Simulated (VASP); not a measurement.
MoH6:

```xyz
7
Lattice="3.4539 0.0000 0.0000 0.0000 3.4539 0.0000 0.0000 0.0000 4.4348" Properties=species:S:1:pos:R:3 pbc="T T T"
H     1.7270    0.0000    0.0000
H     1.7270    0.0000    2.2174
H     0.0000    1.7270    0.0000
H     0.0000    1.7270    2.2174
H     0.0000    0.0000    1.7620
H     0.0000    0.0000    2.6727
Mo    0.0000    0.0000    0.0000
```

This cell differs from its parent crystal: atoms taken out.

- Program: VASP 6.6.1
- Task: relaxation of cell and atoms
- Functional: PBE
- Potentials or basis: VASP PAW PBE potentials, release 64 (H, Mo_sv)
- Cutoff: 600 eV
- k mesh: 6 × 6 × 4
- Occupations: gaussian, width 0.1 eV
- Spin: no spin polarisation

At the start: pressure 1.6 GPa; volume 7.56 Å³/atom.

Q: How do energy, volume and symmetry change on relaxing?

A: Over 5 steps the energy falls by 5.2 meV/atom and the volume is 7.75 Å³/atom (+2.6 %); space group P4/mmm (No. 123, to 0.1 Å) before and after.

The path:
```tsv
step	energy change (eV)	largest force (eV/Å)	pressure (GPa)	volume (Å³)
1	0.0000	0.6567	1.59	52.91
2	-0.0286	0.0215	0.85	53.48
3	-0.0295	0.1047	0.72	53.61
4	-0.0350	0.0285	0.13	53.98
5	-0.0361	0.0252	-0.30	54.26
```

Final structure:
```
H Mo
1.0
     3.45775    0.00000    0.00000
     0.00000    3.45775    0.00000
     0.00000    0.00000    4.53819
H Mo
6 1
Direct
  0.50000 0.00000 0.00000
  0.50000 0.00000 0.50000
  0.00000 0.50000 0.00000
  0.00000 0.50000 0.50000
  0.00000 0.00000 0.38869
  0.00000 0.00000 0.61131
  0.00000 0.00000 0.00000
```

Caveat: the cell differs from its parent crystal (atoms taken out).

Time and hardware: the PBE cell relaxation behind this (7 atoms in its input) needed 46 s (wall time) on one MPI rank of Intel Xeon Platinum 8488C (Sapphire Rapids). The command was `mpirun -np 1 vasp_std > vasp.out`. The host was shared, so the time is rough.
